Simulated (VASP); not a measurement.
# Cu3N (Pm-3m) in VASP: single point with LDA

Aim: the single point of Cu3N with LDA.

All numbers are computed with VASP 6.6.1; they aren't measurements. Logs are shortened: lines on timing, memory, paths and dates and some standing lists are left out, and cuts for length are marked.

## (1) The cell of the first run

It takes space group Pm-3m (No. 221, cubic). The conventional cell has a = 3.807 Å, b = 3.807 Å, c = 3.807 Å, α = 90.00°, β = 90.00°, γ = 90.00°. Within 2.5 Å of Cu (site symmetry 4/mmm) lie 2 N at 1.90 Å. Within 2.5 Å of N (site symmetry m-3m) lie 6 Cu at 1.90 Å.

## (2) Single point, LDA

The input, INCAR:

```
SYSTEM = Cu3N
PREC = Accurate
ENCUT = 600
EDIFF = 1E-6
ISMEAR = -1
SIGMA = 0.05
LREAL = .False.
LASPH = .True.
NELM = 120
ALGO = Normal
ISIF = 2
LWAVE = .False.
LCHARG = .True.
GGA = CA
LELF = .True.
LVHAR = .True.
NBANDS = 27
GGA_COMPAT = .False.
```

The input, KPOINTS:

```
regular mesh
0
Gamma
  7 7 7
  0 0 0
```

The input, POSCAR:

```
Cu3N
1.0
    3.8070000000      0.0000000000      0.0000000000
    0.0000000000      3.8070000000      0.0000000000
    0.0000000000      0.0000000000      3.8070000000
Cu N
3 1
Direct
    0.0000000000      0.0000000000      0.5000000000
    0.0000000000      0.5000000000      0.0000000000
    0.5000000000      0.0000000000      0.0000000000
    0.0000000000      0.0000000000      0.0000000000
```

Potentials or basis: VASP PAW LDA potentials, release 64 (Cu, N).

On the command line:

```sh
$ cat potpaw_LDA.64/Cu/POTCAR potpaw_LDA.64/N/POTCAR > POTCAR
$ mpirun -np 1 vasp_std > vasp.out
```

OUTCAR:

```text
SYSTEM = Cu3N
   PREC = Accurate
   ENCUT = 600
   EDIFF = 1E-6
   ISMEAR = -1
   LREAL = .False.
   LASPH = .True.
   NELM = 120
   ISIF = 2
   GGA = CA

 ion  position               nearest neighbor table
   1  0.000  0.000  0.500-   4 1.90   4 1.90   2 2.69   2 2.69   3 2.69   3 2.69   2 2.69   2 2.69
                             3 2.69   3 2.69
   2  0.000  0.500  0.000-   4 1.90   4 1.90   1 2.69   1 2.69   1 2.69   3 2.69   3 2.69   1 2.69
                             3 2.69   3 2.69
   3  0.500  0.000  0.000-   4 1.90   4 1.90   1 2.69   1 2.69   2 2.69   1 2.69   2 2.69   2 2.69
                             1 2.69   2 2.69
   4  0.000  0.000  0.000-   1 1.90   2 1.90   3 1.90   1 1.90   2 1.90   3 1.90

  LATTYP: Found a simple cubic cell.
 ALAT       =     3.8070000000

  Lattice vectors:

 A1 = (   3.8070000000,   0.0000000000,   0.0000000000)
 A2 = (   0.0000000000,   3.8070000000,   0.0000000000)
 A3 = (   0.0000000000,   0.0000000000,   3.8070000000)

Analysis of symmetry for initial positions (statically):
=====================================================================
 Subroutine PRICEL returns:
 Original cell was already a primitive cell.

 Routine SETGRP: Setting up the symmetry group for a
 simple cubic supercell.

 Subroutine GETGRP returns: Found 48 space group operations
 (whereof 48 operations were pure point group operations)
 out of a pool of 48 trial point group operations.

The static configuration has the point symmetry O_h .

Analysis of symmetry for dynamics (positions and initial velocities):
=====================================================================
 Subroutine PRICEL returns:
 Original cell was already a primitive cell.

 Routine SETGRP: Setting up the symmetry group for a
 simple cubic supercell.

 Subroutine GETGRP returns: Found 48 space group operations
 (whereof 48 operations were pure point group operations)
 out of a pool of 48 trial point group operations.

The dynamic configuration has the point symmetry O_h .

 Subroutine INISYM returns: Found 48 space group operations
 (whereof 48 operations are pure point group operations),
 and found     1 'primitive' translations

----------------------------------------------------------------------------------------

                                     Primitive cell

  volume of cell :      55.1758

  direct lattice vectors                    reciprocal lattice vectors
     3.807000000  0.000000000  0.000000000     0.262674022  0.000000000  0.000000000
     0.000000000  3.807000000  0.000000000     0.000000000  0.262674022  0.000000000
     0.000000000  0.000000000  3.807000000     0.000000000  0.000000000  0.262674022

  length of vectors
     3.807000000  3.807000000  3.807000000     0.262674022  0.262674022  0.262674022

  position of ions in fractional coordinates (direct lattice)
     0.000000000  0.000000000  0.500000000
     0.000000000  0.500000000  0.000000000
     0.500000000  0.000000000  0.000000000
     0.000000000  0.000000000  0.000000000

  ion indices of the primitive-cell ions
   primitive index   ion index
                 1           1
                 2           2
                 3           3
                 4           4

----------------------------------------------------------------------------------------

 KPOINTS: regular mesh

Automatic generation of k-mesh.
 Grid dimensions read from file:
 generate k-points for:    7    7    7

 Generating k-lattice:

  Cartesian coordinates                     Fractional coordinates (reciprocal lattice)
     0.037524860  0.000000000  0.000000000     0.142857143  0.000000000  0.000000000
     0.000000000  0.037524860  0.000000000     0.000000000  0.142857143  0.000000000
     0.000000000  0.000000000  0.037524860     0.000000000  0.000000000  0.142857143

  Length of vectors
     0.037524860  0.037524860  0.037524860

  Shift w.r.t. Gamma in fractional coordinates (k-lattice)
     0.000000000  0.000000000  0.000000000

 Subroutine IBZKPT returns following result:
 ===========================================

 Found     20 irreducible k-points:

 Following reciprocal coordinates:
            Coordinates               Weight
  0.000000  0.000000  0.000000      1.000000
  0.142857  0.000000  0.000000      6.000000
  0.285714  0.000000  0.000000      6.000000
  0.428571  0.000000  0.000000      6.000000
  0.142857  0.142857  0.000000     12.000000
  0.285714  0.142857  0.000000     24.000000
[... 12 lines left out ...]
  0.428571  0.428571  0.285714     24.000000
  0.428571  0.428571  0.428571      8.000000
   k-points           NKPTS =     20   k-points in BZ     NKDIM =     20   number of bands    NBANDS=     27
   number of dos      NEDOS =    301   number of ions     NIONS =      4
   total plane-waves  NPLWV =  27000
   dimension x,y,z NGX =    30 NGY =   30 NGZ =   30
   dimension x,y,z NGXF=    60 NGYF=   60 NGZF=   60
   ions per type =               3   1
   NGX,Y,Z   is equivalent  to a cutoff of  13.10, 13.10, 13.10 a.u.
   NGXF,Y,Z  is equivalent  to a cutoff of  26.20, 26.20, 26.20 a.u.
 SYSTEM =  Cu3N
   PREC   = accura    normal or accurate (medium, high low for compatibility)
   ISTART =      0    job   : 0-new  1-cont  2-samecut
   ICHARG =      2    charge: 1-file 2-atom 10-const
   ISPIN  =      1    spin polarized calculation?
   LNONCOLLINEAR =      F non collinear calculations
   LSORBIT =      F    spin-orbit coupling
   LASPH  =      T    aspherical Exc in radial PAW
   ENCUT  =  600.0 eV  44.10 Ry    6.64 a.u.   7.60  7.60  7.60*2*pi/ulx,y,z
   NELM   =    120;   NELMIN=  2; NELMDL= -5     # of ELM steps
   EDIFF  = 0.1E-05   stopping-criterion for ELM
   LREAL  =      F    real-space projection
   EDIFFG = 0.1E-04   stopping-criterion for IOM
   NSW    =      0    number of steps for IOM
   IBRION =     -1    ionic relax: 0-MD 1-quasi-New 2-CG
   NFREE  =      0    steps in history (QN), initial steepest desc. (CG)
   ISIF   =      2    stress and relaxation
   ISYM   =      2    0-nonsym 1-usesym 2-fastsym
   POTIM  = 0.5000    time-step for ionic-motion
   TEBEG  =    0.0;   TEEND  =   0.0 temperature during run
   PSTRESS=    0.0 pullay stress
   NELECT =      38.0000    total number of electrons
   NUPDOWN=      -1.0000    fix difference up-down
   EMIN   =  10.00;   EMAX   =-10.00  energy-range for DOS
   EFERMI =   0.00;   METHOD = LEGACY
   ISMEAR =    -1;   SIGMA  =   0.05  broadening in eV -4-tet -1-fermi 0-gaus
   EFERMI_NEDOS =   21; number of points for ismear=-14 and -15
   IALGO  =     38    algorithm
   IMIX   =      4    mixing-type and parameters
     AMIX     =   0.40;   BMIX     =  1.00
     AMIX_MAG =   1.60;   BMIX_MAG =  1.00
  volume/ion in A,a.u.               =      13.79        93.09
  Fermi-wavevector in a.u.,A,eV,Ry     =   1.445728  2.732029 28.437924  2.090128
  Thomas-Fermi vector in A             =   2.563877
   LORBIT       =      0    0 simple, 1 ext, 2 COOP (PROOUT), +10 PAW based schemes
   GGA     = CA    functional components
   LHFCALC =     F    Hartree Fock is set to
   AEXX    =    0.0000 exact exchange contribution
   IVDW    =     0    specifies the selected vdW correction
   LEPSILON=     F    determine dielectric tensor
   LRPA    =     F    only Hartree local field effects (RPA)
 non-spin polarized calculation
  energy-cutoff  :      600.00
  volume of cell :       55.18
 maximum number of plane-waves:      1850
   NGX = 15   NGY = 15   NGZ = 15

 number of electron      37.9999951 magnetization

 Free energy of the ion-electron system (eV)
  ---------------------------------------------------
  ext. energy  EPLUGINS =         0.00000000
  ---------------------------------------------------
  free energy    TOTEN  =       -22.08943726 eV

  energy without entropy =      -22.08943044  energy(sigma->0) =      -22.08943385

 E-fermi :   4.9453     XC(G=0): -11.2040

 val. band max:        4.4240741785   @ k =   0.4286   0.4286   0.4286
 cond. band min:       5.4254615868   @ k =   0.4286   0.4286   0.0000
 fundamental gap:      1.0013874083
 Fermi energy:         4.9453150071

 k-point     1 :       0.0000    0.0000    0.0000
  band No.  band energies     occupation
      1     -11.9786      2.00000
      2      -0.5972      2.00000
      3      -0.1121      2.00000
      4      -0.1121      2.00000
      5      -0.1121      2.00000
      6       0.7589      2.00000
[... 19 lines left out ...]
     26      16.8704      0.00000
     27      16.8704      0.00000

 k-point     2 :       0.1429    0.0000    0.0000
  band No.  band energies     occupation
      1     -11.9022      2.00000
      2      -0.9854      2.00000
      3      -0.3255      2.00000
      4      -0.3255      2.00000
      5      -0.2764      2.00000
      6       0.7799      2.00000
[... 19 lines left out ...]
     26      15.7865      0.00000
     27      16.0517      0.00000

 k-point     3 :       0.2857    0.0000    0.0000
  band No.  band energies     occupation
      1     -11.7200      2.00000
      2      -2.0562      2.00000
      3      -0.6366      2.00000
      4      -0.6366      2.00000
      5       0.0937      2.00000
      6       0.8293      2.00000
[... 19 lines left out ...]
     26      14.0068      0.00000
     27      14.8156      0.00000

 k-point     4 :       0.4286    0.0000    0.0000
  band No.  band energies     occupation
      1     -11.5614      2.00000
      2      -2.7639      2.00000
      3      -0.8200      2.00000
      4      -0.8200      2.00000
      5       0.6177      2.00000
      6       0.8717      2.00000
[... 19 lines left out ...]
     26      14.0141      0.00000
     27      14.0141      0.00000

 k-point     5 :       0.1429    0.1429    0.0000
  band No.  band energies     occupation
      1     -11.8256      2.00000
      2      -1.0916      2.00000
      3      -0.9779      2.00000
      4      -0.4938      2.00000
      5      -0.1019      2.00000
      6       0.8763      2.00000
[... 19 lines left out ...]
     26      14.2969      0.00000
     27      15.5208      0.00000

 k-point     6 :       0.2857    0.1429    0.0000
  band No.  band energies     occupation
      1     -11.6427      2.00000
      2      -2.0924      2.00000
      3      -1.1930      2.00000
      4      -0.7673      2.00000
      5       0.2515      2.00000
      6       0.9637      2.00000
[... 324 lines left out ...]
      1     -11.1913      2.00000
      2      -2.3380      2.00000
      3      -2.3380      2.00000
      4      -2.2658      2.00000
      5       1.0063      2.00000
      6       1.3727      2.00000
[... 19 lines left out ...]
     26      14.5431      0.00000
     27      17.7248      0.00000

 k-point    18 :       0.4286    0.2857    0.2857
  band No.  band energies     occupation
      1     -11.0265      2.00000
      2      -2.9366      2.00000
      3      -2.4182      2.00000
      4      -2.3527      2.00000
      5       1.2211      2.00000
      6       1.3772      2.00000
[... 19 lines left out ...]
     26      13.6786      0.00000
     27      18.1202      0.00000

 k-point    19 :       0.4286    0.4286    0.2857
  band No.  band energies     occupation
      1     -10.8590      2.00000
      2      -2.9933      2.00000
      3      -2.9837      2.00000
      4      -2.4598      2.00000
      5       1.1779      2.00000
      6       1.5051      2.00000
[... 19 lines left out ...]
     26      12.6420      0.00000
     27      17.2754      0.00000

 k-point    20 :       0.4286    0.4286    0.4286
  band No.  band energies     occupation
      1     -10.6883      2.00000
      2      -3.0512      2.00000
      3      -3.0512      2.00000
      4      -3.0321      2.00000
      5       1.0739      2.00000
      6       1.5803      2.00000
[... 19 lines left out ...]
     26      12.5140      0.00000
     27      16.2039      0.00000

------------------------ aborting loop because EDIFF is reached ----------------------------------------

  FORCE on cell =-STRESS in cart. coord.  units (eV):
  Direction    XX          YY          ZZ          XY          YZ          ZX
  --------------------------------------------------------------------------------------
  -------------------------------------------------------------------------------------
  Total       -2.7347836     -2.7347836     -2.7347836      0.0000000      0.0000000      0.0000000
  in kB      -79.4117777    -79.4117777    -79.4117777      0.0000000      0.0000000      0.0000000
  external PRESSURE =     -79.4117777 kB  Pullay stress =       0.0000000 kB

 VOLUME and BASIS-vectors are now :
 -----------------------------------------------------------------------------
  energy-cutoff  :      600.00
  volume of cell :       55.18
      direct lattice vectors                 reciprocal lattice vectors
     3.807000000  0.000000000  0.000000000     0.262674022  0.000000000  0.000000000
     0.000000000  3.807000000  0.000000000     0.000000000  0.262674022  0.000000000
     0.000000000  0.000000000  3.807000000     0.000000000  0.000000000  0.262674022

 POSITION                                       TOTAL-FORCE (eV/Angst)
 -----------------------------------------------------------------------------------
      0.00000      0.00000      1.90350         0.000000      0.000000      0.000000
      0.00000      1.90350      0.00000         0.000000      0.000000      0.000000
      1.90350      0.00000      0.00000         0.000000      0.000000      0.000000
      0.00000      0.00000      0.00000         0.000000      0.000000      0.000000
 -----------------------------------------------------------------------------------
    total drift:                                0.000000      0.000000      0.000000

  FREE ENERGIE OF THE ION-ELECTRON SYSTEM (eV)
  ---------------------------------------------------
  free  energy   TOTEN  =       -22.0894372631 eV

  energy  without entropy=      -22.0894304412  energy(sigma->0) =      -22.08943385
```

Wall time 52 s (1 thread of Intel Xeon 8259CL, shared host); peak memory 0.16 GiB.

Results:

| Item | Value |
| --- | --- |
| Free energy | -22.0894 eV |
| Pressure | -7.9 GPa |
| Band gap on the k mesh | 1.00 eV (least direct gap 1.39 eV) |

Caveat: the cell stands under tension; an odd mesh through Γ misses points on the zone boundary, where band edges can lie.
